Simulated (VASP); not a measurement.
# Li4Nb4O11 (a cell with a defect) in VASP: a series of runs

Runs on Li4Nb4O11 (a cell with a defect). Level: PBEsol. Tasks: single point.

All numbers are computed with VASP 6.6.1; they aren't measurements. Logs are shortened: lines on timing, memory, paths and dates and some standing lists are left out, and cuts for length are marked.

## (1) The cell of the first run

The cell holds a defect, 19 atoms: a = 5.183 Å, b = 5.445 Å, c = 7.517 Å, α = 93.91°, β = 90.00°, γ = 90.00°.

## (2) Single point, PBEsol

File INCAR:

```
PREC = Accurate ; ENCUT = 520
EDIFF = 1E-7 ; ISMEAR = 0
SIGMA = 0.05 ; LREAL = Auto
LASPH = T ; NELM = 80
ALGO = Normal ; ISIF = 2
LWAVE = F ; LCHARG = T
GGA = PS ; LELF = T
LVHAR = T ; NELECT = 128.0
NBANDS = 80
```

File KPOINTS:

```
Automatic mesh
0
Gamma
  4 4 4
```

File POSCAR:

```
Li4Nb4O11
1.0
    5.1825903872      0.0000000000      0.0000000000
    0.0000000000      2.9921699552     -4.5492247954
    0.0000000000      5.9843399104      4.5492247953
Li Nb O
4 4 11
Direct
    0.0000000000      0.5000000000      0.2500000000
    0.5000000000      0.0000000000      0.7500000000
    0.0000000000      0.5000000000      0.7500000000
    0.5000000000      0.0000000000      0.2500000000
    0.0000000000      0.0000000000      0.0000000000
    0.5000000000      0.5000000000      0.5000000000
    0.0000000000      0.0000000000      0.5000000000
    0.5000000000      0.5000000000      0.0000000000
    0.8795714442      0.0000000000      0.2500000000
    0.3795714442      0.5000000000      0.7500000000
    0.8102142779      0.6897857221      0.9397857221
    0.8102142779      0.3102142779      0.5602142779
    0.3102142779      0.8102142779      0.0602142779
    0.1204285558      0.0000000000      0.7500000000
    0.6204285558      0.5000000000      0.2500000000
    0.6897857221      0.8102142779      0.5602142779
    0.1897857221      0.3102142779      0.0602142779
    0.1020111689      0.6706335187      0.4397857221
    0.6897857221      0.1897857221      0.9397857221
```

Potentials or basis: VASP PAW PBE potentials, release 64 (Li_sv, Nb_sv, O).

Command:

```sh
$ cat potpaw_PBE.64/Li_sv/POTCAR potpaw_PBE.64/Nb_sv/POTCAR potpaw_PBE.64/O/POTCAR > POTCAR
$ mpirun -np 1 vasp_std > vasp.out
```

OUTCAR:

```text
PREC = Accurate
   ENCUT = 520
   EDIFF = 1E-7
   ISMEAR = 0
   LREAL = Auto
   LASPH = T
   NELM = 80
   ISIF = 2
   GGA = PS
   NELECT = 128.0

 ion  position               nearest neighbor table
   1  0.000  0.500  0.250-  18 1.73  15 1.97  17 1.97
   2  0.500  0.000  0.750-  14 1.97  16 1.97  19 1.97
   3  0.000  0.500  0.750-  10 1.97  11 1.97  12 1.97
   4  0.500  0.000  0.250-   9 1.97  13 1.97
   5  0.000  0.000  0.000-  13 1.98  19 1.98  14 1.98   9 1.98  17 1.98  11 1.98
   6  0.500  0.500  0.500-  12 1.98  10 1.98  15 1.98  16 1.98  18 2.32
   7  0.000  0.000  0.500-  18 1.89  16 1.98   9 1.98  14 1.98  12 1.98
   8  0.500  0.500  0.000-  11 1.98  17 1.98  15 1.98  10 1.98  13 1.98  19 1.98
   9  0.880  0.000  0.250-   4 1.97   5 1.98   7 1.98
  10  0.380  0.500  0.750-   3 1.97   6 1.98   8 1.98
  11  0.810  0.690  0.940-   3 1.97   8 1.98   5 1.98
  12  0.810  0.310  0.560-   3 1.97   6 1.98   7 1.98
  13  0.310  0.810  0.060-   4 1.97   5 1.98   8 1.98
  14  0.120  0.000  0.750-   2 1.97   5 1.98   7 1.98
  15  0.620  0.500  0.250-   1 1.97   6 1.98   8 1.98
  16  0.690  0.810  0.560-   2 1.97   7 1.98   6 1.98
  17  0.190  0.310  0.060-   1 1.97   8 1.98   5 1.98
  18  0.102  0.671  0.440-   1 1.73   7 1.89   6 2.32
  19  0.690  0.190  0.940-   2 1.97   5 1.98   8 1.98

  LATTYP: Found a simple monoclinic cell.
 ALAT       =     5.4450461228
 B/A-ratio  =     0.9517991713
 C/A-ratio  =     1.3805512169
 COS(beta)  =    -0.0681454888

  Lattice vectors:

 A1 = (   0.0000000000,   2.9921699552,  -4.5492247954)
 A2 = (  -5.1825903872,   0.0000000000,   0.0000000000)
 A3 = (   0.0000000000,   5.9843399104,   4.5492247953)

Analysis of symmetry for initial positions (statically):
=====================================================================
 Subroutine PRICEL returns:
 Original cell was already a primitive cell.

 Routine SETGRP: Setting up the symmetry group for a
 simple monoclinic supercell.

 Subroutine GETGRP returns: Found  1 space group operations
 (whereof  1 operations were pure point group operations)
 out of a pool of  4 trial point group operations.

The static configuration has the point symmetry C_1 .

Analysis of symmetry for dynamics (positions and initial velocities):
=====================================================================
 Subroutine PRICEL returns:
 Original cell was already a primitive cell.

 Routine SETGRP: Setting up the symmetry group for a
 simple monoclinic supercell.

 Subroutine GETGRP returns: Found  1 space group operations
 (whereof  1 operations were pure point group operations)
 out of a pool of  4 trial point group operations.

The dynamic configuration has the point symmetry C_1 .

 Subroutine INISYM returns: Found  1 space group operations
 (whereof  1 operations are pure point group operations),
 and found     1 'primitive' translations

----------------------------------------------------------------------------------------

                                     Primitive cell

  volume of cell :     211.6371

  direct lattice vectors                    reciprocal lattice vectors
     5.182590387  0.000000000  0.000000000     0.192953702  0.000000000  0.000000000
     0.000000000  2.992169955 -4.549224795     0.000000000  0.111401872 -0.146545114
     0.000000000  5.984339910  4.549224795     0.000000000  0.111401872  0.073272557

  length of vectors
     5.182590387  5.445046123  7.517165051     0.192953702  0.184081089  0.133338834

  position of ions in fractional coordinates (direct lattice)
     0.000000000  0.500000000  0.250000000
     0.500000000  0.000000000  0.750000000
     0.000000000  0.500000000  0.750000000
     0.500000000  0.000000000  0.250000000
     0.000000000  0.000000000  0.000000000
     0.500000000  0.500000000  0.500000000
[... 11 lines left out ...]
     0.102011169  0.670633519  0.439785722
     0.689785722  0.189785722  0.939785722

  ion indices of the primitive-cell ions
   primitive index   ion index
                 1           1
                 2           2
[... 48 lines left out ...]
   LORBIT       =      0    0 simple, 1 ext, 2 COOP (PROOUT), +10 PAW based schemes
   GGA     = PS    functional components
   LHFCALC =     F    Hartree Fock is set to
   AEXX    =    0.0000 exact exchange contribution
   IVDW    =     0    specifies the selected vdW correction
   LEPSILON=     F    determine dielectric tensor
   LRPA    =     F    only Hartree local field effects (RPA)
 non-spin polarized calculation
 Gauss-broadening in eV      SIGMA  =   0.05
  energy-cutoff  :      520.00
  volume of cell :      211.64
 maximum number of plane-waves:      5740
 NGX is ok and might be reduce to    40

 number of electron     127.9999971 magnetization

 Free energy of the ion-electron system (eV)
  ---------------------------------------------------
  ext. energy  EPLUGINS =         0.00000000
  ---------------------------------------------------
  free energy    TOTEN  =      -164.97061053 eV

  energy without entropy =     -164.97061053  energy(sigma->0) =     -164.97061053

 E-fermi :   4.2981     XC(G=0): -10.6929

 val. band max:        4.0072485904   @ k =   0.2500   0.0000   0.5000
 cond. band min:       4.5542914557   @ k =   0.0000   0.0000   0.5000
 fundamental gap:      0.5470428653
 Fermi energy:         4.2981052895

 k-point     1 :       0.0000    0.0000    0.0000
  band No.  band energies     occupation
      1     -51.8611      2.00000
      2     -51.4222      2.00000
      3     -50.3035      2.00000
      4     -50.2521      2.00000
      5     -39.2742      2.00000
      6     -38.1688      2.00000
[... 68 lines left out ...]
     75       8.6207      0.00000
     76       8.8024      0.00000

 k-point     2 :       0.2500    0.0000    0.0000
  band No.  band energies     occupation
      1     -51.8610      2.00000
      2     -51.4222      2.00000
      3     -50.3032      2.00000
      4     -50.2524      2.00000
      5     -39.2742      2.00000
      6     -38.1688      2.00000
[... 1730 lines left out ...]
 k-point    24 :       0.2500   -0.2500    0.2500
  band No.  band energies     occupation
      1     -51.8610      2.00000
      2     -51.4222      2.00000
      3     -50.3031      2.00000
      4     -50.2525      2.00000
      5     -39.2742      2.00000
      6     -38.1688      2.00000
[... 68 lines left out ...]
     75       8.4565      0.00000
     76       8.7671      0.00000

 [... further k-points ...]

 [bands above 76 left out]

------------------------ aborting loop because EDIFF is reached ----------------------------------------

  FORCE on cell =-STRESS in cart. coord.  units (eV):
  Direction    XX          YY          ZZ          XY          YZ          ZX
  --------------------------------------------------------------------------------------
  -------------------------------------------------------------------------------------
  Total      -24.6918598    -22.4012977    -24.6801087     -0.2209535     -0.1260404     -0.9030119
  in kB     -186.9272381   -169.5867687   -186.8382780     -1.6727059     -0.9541762     -6.8361609
  external PRESSURE =    -181.1174282 kB  Pullay stress =       0.0000000 kB

 VOLUME and BASIS-vectors are now :
 -----------------------------------------------------------------------------
  energy-cutoff  :      520.00
  volume of cell :      211.64
      direct lattice vectors                 reciprocal lattice vectors
     5.182590387  0.000000000  0.000000000     0.192953702  0.000000000  0.000000000
     0.000000000  2.992169955 -4.549224795     0.000000000  0.111401872 -0.146545114
     0.000000000  5.984339910  4.549224795     0.000000000  0.111401872  0.073272557

 POSITION                                       TOTAL-FORCE (eV/Angst)
 -----------------------------------------------------------------------------------
      0.00000      2.99217     -1.13731        -0.594637     -1.334257     -0.614895
      2.59130      4.48825      3.41192         0.171124      0.635885      0.590132
      0.00000      5.98434      1.13731        -0.092546      0.440477      0.148763
      2.59130      1.49608      1.13731         0.562278     -1.237876     -0.393124
      0.00000      0.00000      0.00000        -0.229480     -0.047027      0.107135
      2.59130      4.48825     -0.00000         2.779643      3.267750     -2.513919
[... 11 lines left out ...]
      0.52868      4.63848     -1.05018         3.857360      0.800324      0.680960
      3.57488      6.19187      3.41192        -0.014483      0.170523     -0.132291
 -----------------------------------------------------------------------------------
    total drift:                               -0.002732     -0.001297     -0.001082

  FREE ENERGIE OF THE ION-ELECTRON SYSTEM (eV)
  ---------------------------------------------------
  free  energy   TOTEN  =      -164.9706105303 eV

  energy  without entropy=     -164.9706105303  energy(sigma->0) =     -164.97061053
```

Wall time 25 min (1 thread of Intel Xeon Platinum 8259CL at 2.50GHz (Skylake/Cascade Lake), shared host); peak memory 0.52 GiB.

Results:

```yaml
Free_energy: -164.9706 eV
Largest_force: 4.972 eV/Å
```

Forces in eV/Å, atoms in the order of the input:
```
Li  -0.595 -1.334 -0.615
Li   0.171  0.636  0.590
Li  -0.093  0.440  0.149
Li   0.562 -1.238 -0.393
Nb  -0.229 -0.047  0.107
Nb   2.780  3.268 -2.514
Nb  -2.722 -1.166  2.945
Nb   0.203 -0.215 -0.169
O    0.622  1.678  0.272
O    0.017 -2.436 -1.254
O   -0.202  0.078 -0.041
O   -1.811 -0.462 -0.582
O    0.066  0.108  0.137
O    0.319 -1.630 -1.707
O   -1.180  1.753  1.959
O   -1.954 -0.572  0.344
O    0.201  0.169  0.224
O    3.857  0.800  0.681
O   -0.014  0.171 -0.132
```

Caveat: the cell carries a net charge on a neutralising background, which shifts energy and pressure; the cell differs from its parent crystal (atoms taken out, atom 18 moved 0.000 of the way to it and -0.467 Å across, host rigid); the cell is charged against a uniform background, so pressure and absolute levels hang on convention; the cutoff is under 1.25 times the usual one of these potentials, so pressure, stress and relaxed cells hold a basis-set (Pulay) error; the PAW data sets were made with another functional, which shifts forces and pressure a little.

(Part 1 of 2 ends here.)
